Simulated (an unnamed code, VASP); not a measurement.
Two plane-wave programs on Nb

POSCAR

```
Nb
1.0
    0.0000000000      2.1467250000      2.1150000000
    2.1467250000      0.0000000000      2.1150000000
    2.1467250000      2.1467250000      0.0000000000
Nb
1
Direct
    0.0000000000      0.0000000000      0.0000000000
```

Contents of INCAR.step1:

```
  PREC = Accurate
  ENCUT = 520
  ISMEAR = 0
  SIGMA = 0.15
  LREAL = F
  LASPH = T
  NELM = 100
  NBANDS = 12
  GGA = PE
  ALGO = Normal
  EDIFF = 1E-4
  LWAVE = T
  LCHARG = F
```

Contents of INCAR.step2:

```
  PREC = Accurate
  ENCUT = 520
  EDIFF = 1E-6
  ISMEAR = 0
  SIGMA = 0.15
  LREAL = F
  LASPH = T
  NELM = 100
  ALGO = Normal
  ISIF = 2
  LWAVE = F
  LCHARG = T
  METAGGA = R2SCAN
  LMIXTAU = T
  LELF = T
  LVHAR = T
  NBANDS = 12
  ISTART = 1
```

Contents of KPOINTS:

```
Automatic mesh
0
Gamma
  20 20 20
```

Input for the unnamed code:

```yaml
crystal:
  lattice:
    - [0.0, 2.146725, 2.115]
    - [2.146725, 0.0, 2.115]
    - [2.146725, 2.146725, 0.0]
  atoms:
    - { symbol: Nb, position: [0.0, 0.0, 0.0] }
basis:
  ecutwfc: 500
kpoints:
  mp_grid: { grid: [20, 20, 20] }
hamiltonian:
  xc: r2scan
scf:
  occupations: { method: gaussian, width: 0.15 }
output:
  forces: true
  stress: true
  eigenvalues: true
```

Change from the starting cell: strain +0.015 along x and y, +0.000 along z, atoms carried along.

Alike in both runs: task single point; functional r2SCAN; k mesh 20 × 20 × 20; occupations gaussian, width 0.15 eV; no spin polarisation.

```csv
,VASP,unnamed code
version,VASP 6.6.1,unnamed code
potentials or method,"VASP PAW PBE potentials, release 64 (Nb_sv)","scalar-relativistic, plane waves, PAW"
plane-wave cutoff (eV),520,500
valence electrons in the cell,13,13
```

The unnamed code gave:

```
gap on the k mesh at the Fermi level (eV)                     : none
pressure (GPa)                                                : -6.6
traceless stress, the component that is largest in VASP (GPa) : -2.44
```

**Question.** What did VASP give for the same quantities?

**Answer.** gap on the k mesh at the Fermi level (eV): none; pressure (GPa): -6.8; traceless stress, the component that is largest in VASP (GPa): -2.42.

VASP's potentials were made for PBE, not for r2SCAN. A gap of «none» marks a metal or a gap that the smearing closes. The functional is the same, so the differences come from potentials, cutoffs and numerics.

Run times:

|  | unnamed code | VASP |
| --- | --- | --- |
| wall time | 13 s | not given |
| run on | 1 thread | 1 core |
| processor | Arm Neoverse V2 | Intel Xeon 6975P-C (Granite Rapids) |
| launch command | `dft run input.yaml --threads 1 --pin off --max-ram 2560MiB --backend cpu --events-out ev --progress --plain --runs-dir out` | `mpirun -np 1 vasp_std > vasp.out` |

Each run was timed once on a shared host, so it is rough. A run may also have computed things that aren't shown. The unnamed code was a development build.
